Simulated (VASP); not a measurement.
# Bi2S3 (Pnma) in VASP: single point with PBE

Aim: the single point of Bi2S3 with PBE.

Program: VASP 6.6.1. These are calculated values, not measurements. Logs are shortened: lines on timing, memory, paths and dates and some standing lists are left out, and cuts for length are marked.

## (1) The cell of the first run

The structure is orthorhombic, space group Pnma (No. 62). Conventional cell: a = 10.701 Å, b = 3.866 Å, c = 10.565 Å, α = 90.00°, β = 90.00°, γ = 90.00°. Bi (site symmetry m) has 7 S at 2.70 to 2.90 Å within 3.6 Å. Bi (site symmetry m) has 8 S at 2.67 to 3.59 Å within 3.6 Å. S (site symmetry m) has 5 Bi at 2.67 to 2.88 Å and 11 S at 3.51 to 3.96 Å within 4.0 Å. S (site symmetry m) has 5 Bi at 2.70 to 3.01 Å and 6 S at 3.21 to 3.54 Å within 3.6 Å. Within 3.7 Å of S (site symmetry m) lie 5 Bi at 2.72 to 3.59 Å and 7 S at 3.21 to 3.60 Å.

## (2) Single point, PBE

INCAR reads:

```
  PREC = Accurate
  ENCUT = 520
  EDIFF = 1E-6
  ISMEAR = -1
  SIGMA = 0.02
  LREAL = Auto
  LASPH = True
  NELM = 60
  ALGO = Normal
  ISIF = 2
  LWAVE = False
  LCHARG = False
  GGA = PE
  NBANDS = 112
```

KPOINTS reads:

```
Automatic mesh
0
Gamma
  3 7 3
```

POSCAR reads:

```
Bi2S3
1.0
   10.7010000000      0.0000000000      0.0000000000
    0.0000000000      3.8655000000      0.0000000000
    0.0000000000      0.0000000000     10.5650000000
Bi S
8 12
Direct
    0.9926495633      0.2500000000      0.6772685322
    0.5073504367      0.7500000000      0.1772685322
    0.4926495633      0.2500000000      0.8227314678
    0.0073504367      0.7500000000      0.3227314678
    0.3225297753      0.2500000000      0.4718116132
    0.1774702247      0.7500000000      0.9718116132
    0.8225297753      0.2500000000      0.0281883868
    0.6774702247      0.7500000000      0.5281883868
    0.0515618654      0.2500000000      0.1287491106
    0.4484381346      0.7500000000      0.6287491106
    0.5515618654      0.2500000000      0.3712508894
    0.9484381346      0.7500000000      0.8712508894
    0.3751131602      0.2500000000      0.0589883266
    0.1248868398      0.7500000000      0.5589883266
    0.8751131602      0.2500000000      0.4410116734
    0.6248868398      0.7500000000      0.9410116734
    0.2230911556      0.2500000000      0.7967725180
    0.2769088444      0.7500000000      0.2967725180
    0.7230911556      0.2500000000      0.7032274820
    0.7769088444      0.7500000000      0.2032274820
```

Potentials or basis: VASP PAW PBE potentials, release 64 (Bi_d, S).

Command:

```sh
cat potpaw_PBE.64/Bi_d/POTCAR potpaw_PBE.64/S/POTCAR > POTCAR
mpirun -np 1 vasp_std > vasp.out
```

OUTCAR:

```text
PREC = Accurate
   ENCUT = 520
   EDIFF = 1E-6
   ISMEAR = -1
   LREAL = Auto
   LASPH = True
   NELM = 60
   ISIF = 2
   GGA = PE

 ion  position               nearest neighbor table
   1  0.993  0.250  0.677-  14 2.70  14 2.70  17 2.77  15 2.80  12 2.86  12 2.86  19 2.90
   2  0.507  0.750  0.177-  13 2.70  13 2.70  18 2.77  16 2.80  11 2.86  11 2.86  20 2.90
   3  0.493  0.250  0.823-  16 2.70  16 2.70  19 2.77  13 2.80  10 2.86  10 2.86  17 2.90
   4  0.007  0.750  0.323-  15 2.70  15 2.70  20 2.77  14 2.80   9 2.86   9 2.86  18 2.90
   5  0.323  0.250  0.472-  11 2.67  18 2.72  18 2.72  10 2.88  10 2.88  14 3.01  14 3.01
   6  0.177  0.750  0.972-  12 2.67  17 2.72  17 2.72   9 2.88   9 2.88  13 3.01  13 3.01
   7  0.823  0.250  0.028-   9 2.67  20 2.72  20 2.72  12 2.88  12 2.88  16 3.01  16 3.01
   8  0.677  0.750  0.528-  10 2.67  19 2.72  19 2.72  11 2.88  11 2.88  15 3.01  15 3.01
   9  0.052  0.250  0.129-   7 2.67   4 2.86   4 2.86   6 2.88   6 2.88
  10  0.448  0.750  0.629-   8 2.67   3 2.86   3 2.86   5 2.88   5 2.88
  11  0.552  0.250  0.371-   5 2.67   2 2.86   2 2.86   8 2.88   8 2.88
  12  0.948  0.750  0.871-   6 2.67   1 2.86   1 2.86   7 2.88   7 2.88
  13  0.375  0.250  0.059-   2 2.70   2 2.70   3 2.80   6 3.01   6 3.01
  14  0.125  0.750  0.559-   1 2.70   1 2.70   4 2.80   5 3.01   5 3.01
  15  0.875  0.250  0.441-   4 2.70   4 2.70   1 2.80   8 3.01   8 3.01
  16  0.625  0.750  0.941-   3 2.70   3 2.70   2 2.80   7 3.01   7 3.01
  17  0.223  0.250  0.797-   6 2.72   6 2.72   1 2.77   3 2.90
  18  0.277  0.750  0.297-   5 2.72   5 2.72   2 2.77   4 2.90
  19  0.723  0.250  0.703-   8 2.72   8 2.72   3 2.77   1 2.90
  20  0.777  0.750  0.203-   7 2.72   7 2.72   4 2.77   2 2.90

  LATTYP: Found a simple orthorhombic cell.
 ALAT       =     3.8655000000
 B/A-ratio  =     2.7331522442
 C/A-ratio  =     2.7683352736

  Lattice vectors:

 A1 = (   0.0000000000,   3.8655000000,   0.0000000000)
 A2 = (   0.0000000000,   0.0000000000,  10.5650000000)
 A3 = (  10.7010000000,   0.0000000000,   0.0000000000)

Analysis of symmetry for initial positions (statically):
=====================================================================
 Subroutine PRICEL returns:
 Original cell was already a primitive cell.

 Routine SETGRP: Setting up the symmetry group for a
 simple orthorhombic supercell.

 Subroutine GETGRP returns: Found  8 space group operations
 (whereof  2 operations were pure point group operations)
 out of a pool of  8 trial point group operations.
[... 147 lines left out ...]
   NSW    =      0    number of steps for IOM
   IBRION =     -1    ionic relax: 0-MD 1-quasi-New 2-CG
   NFREE  =      0    steps in history (QN), initial steepest desc. (CG)
   ISIF   =      2    stress and relaxation
   ISYM   =      2    0-nonsym 1-usesym 2-fastsym
   POTIM  = 0.5000    time-step for ionic-motion
   TEBEG  =    0.0;   TEEND  =   0.0 temperature during run
   PSTRESS=    0.0 pullay stress
   NELECT =     192.0000    total number of electrons
   NUPDOWN=      -1.0000    fix difference up-down
   EMIN   =  10.00;   EMAX   =-10.00  energy-range for DOS
   EFERMI =   0.00;   METHOD = LEGACY
   ISMEAR =    -1;   SIGMA  =   0.02  broadening in eV -4-tet -1-fermi 0-gaus
   EFERMI_NEDOS =   21; number of points for ismear=-14 and -15
   IALGO  =     38    algorithm
   IMIX   =      4    mixing-type and parameters
     AMIX     =   0.40;   BMIX     =  1.00
     AMIX_MAG =   1.60;   BMIX_MAG =  1.00
  volume/ion in A,a.u.               =      21.85       147.46
  Fermi-wavevector in a.u.,A,eV,Ry     =   1.244540  2.351839 21.073776  1.548879
  Thomas-Fermi vector in A             =   2.378802
   LORBIT       =      0    0 simple, 1 ext, 2 COOP (PROOUT), +10 PAW based schemes
   GGA     = PE    functional components
   LHFCALC =     F    Hartree Fock is set to
   AEXX    =    0.0000 exact exchange contribution
   IVDW    =     0    specifies the selected vdW correction
   LEPSILON=     F    determine dielectric tensor
   LRPA    =     F    only Hartree local field effects (RPA)
 non-spin polarized calculation
  energy-cutoff  :      520.00
  volume of cell :      437.02
 maximum number of plane-waves:     11798
 NGX is ok and might be reduce to    80

 number of electron     191.9999952 magnetization

 Free energy of the ion-electron system (eV)
  ---------------------------------------------------
  ext. energy  EPLUGINS =         0.00000000
  ---------------------------------------------------
  free energy    TOTEN  =       -85.55539636 eV

  energy without entropy =      -85.55539636  energy(sigma->0) =      -85.55539636

 E-fermi :   7.5424     XC(G=0): -10.4481

 val. band max:        7.0789724536   @ k =   0.0000   0.0000   0.0000
 cond. band min:       8.0919755000   @ k =   0.0000   0.0000   0.0000
 fundamental gap:      1.0130030465
 Fermi energy:         7.5424232095

 k-point     1 :       0.0000    0.0000    0.0000
  band No.  band energies     occupation
      1     -15.6667      2.00000
      2     -15.6631      2.00000
      3     -15.6616      2.00000
      4     -15.6612      2.00000
      5     -15.6496      2.00000
      6     -15.6472      2.00000
[... 1765 lines left out ...]
    107      10.7592      0.00000
    108      10.9331      0.00000
 [bands above 108 left out]

------------------------ aborting loop because EDIFF is reached ----------------------------------------

  FORCE on cell =-STRESS in cart. coord.  units (eV):
  Direction    XX          YY          ZZ          XY          YZ          ZX
  --------------------------------------------------------------------------------------
  -------------------------------------------------------------------------------------
  Total       26.8847362     26.6573226     25.8259213      0.0000000     -0.0000000      0.0000000
  in kB       98.5636592     97.7299254     94.6818777      0.0000000     -0.0000000      0.0000000
  external PRESSURE =      96.9918208 kB  Pullay stress =       0.0000000 kB

 VOLUME and BASIS-vectors are now :
 -----------------------------------------------------------------------------
  energy-cutoff  :      520.00
  volume of cell :      437.02
      direct lattice vectors                 reciprocal lattice vectors
    10.701000000  0.000000000  0.000000000     0.093449210  0.000000000  0.000000000
     0.000000000  3.865500000  0.000000000     0.000000000  0.258698745  0.000000000
     0.000000000  0.000000000 10.565000000     0.000000000  0.000000000  0.094652153

 POSITION                                       TOTAL-FORCE (eV/Angst)
 -----------------------------------------------------------------------------------
     10.62234      0.96637      7.15534        -0.002310      0.000000      0.000175
      5.42916      2.89912      1.87284         0.002310      0.000000      0.000175
      5.27184      0.96637      8.69216        -0.002310     -0.000000     -0.000175
      0.07866      2.89912      3.40966         0.002310     -0.000000     -0.000175
      3.45139      0.96637      4.98469        -0.010224      0.000000     -0.016733
      1.89911      2.89912     10.26719         0.010224      0.000000     -0.016733
[... 12 lines left out ...]
      7.73780      0.96637      7.42960        -0.001331     -0.000000     -0.001964
      8.31370      2.89912      2.14710         0.001331      0.000000     -0.001964
 -----------------------------------------------------------------------------------
    total drift:                                0.000000     -0.000000     -0.000000

  FREE ENERGIE OF THE ION-ELECTRON SYSTEM (eV)
  ---------------------------------------------------
  free  energy   TOTEN  =       -85.5553963576 eV

  energy  without entropy=      -85.5553963576  energy(sigma->0) =      -85.55539636
```

stdout:

```text
POSCAR found type information on POSCAR BiS
 POSCAR found :  2 types and      20 ions
 scaLAPACK will be used
 LDA part: xc-table for (Slater+PW92), standard interpolation
 POSCAR, INCAR and KPOINTS ok, starting setup
 FFT: planning ... GRIDC
 FFT: planning ... GRID_SOFT
 FFT: planning ... GRID
 WAVECAR not read
 entering main loop
```

It took 14 min on 1 thread of Intel Xeon Platinum 8488C (Sapphire Rapids), shared host; peak memory 0.71 GiB.

Results:

```yaml
Free_energy: -85.5554 eV
Pressure: 9.7 GPa
Largest_force: 0.020 eV/Å
Band_gap_on_the_k_mesh: 1.01 eV
```

Forces in eV/Å, atoms in the order of the input:
```
Bi  -0.002  0.000  0.000
Bi   0.002  0.000  0.000
Bi  -0.002  0.000  0.000
Bi   0.002  0.000  0.000
Bi  -0.010  0.000 -0.017
Bi   0.010  0.000 -0.017
Bi  -0.010  0.000  0.017
Bi   0.010  0.000  0.017
S    0.000  0.000  0.000
S    0.000  0.000  0.000
S    0.000  0.000  0.000
S    0.000  0.000  0.000
S    0.002  0.000  0.009
S   -0.002  0.000  0.009
S    0.002  0.000 -0.009
S   -0.002  0.000 -0.009
S   -0.001  0.000  0.002
S    0.001  0.000  0.002
S   -0.001  0.000 -0.002
S    0.001  0.000 -0.002
```

Caveat: the cell stands under pressure; spin-orbit coupling is left out, which moves the levels of the heavy elements. A k mesh can miss the band edges.
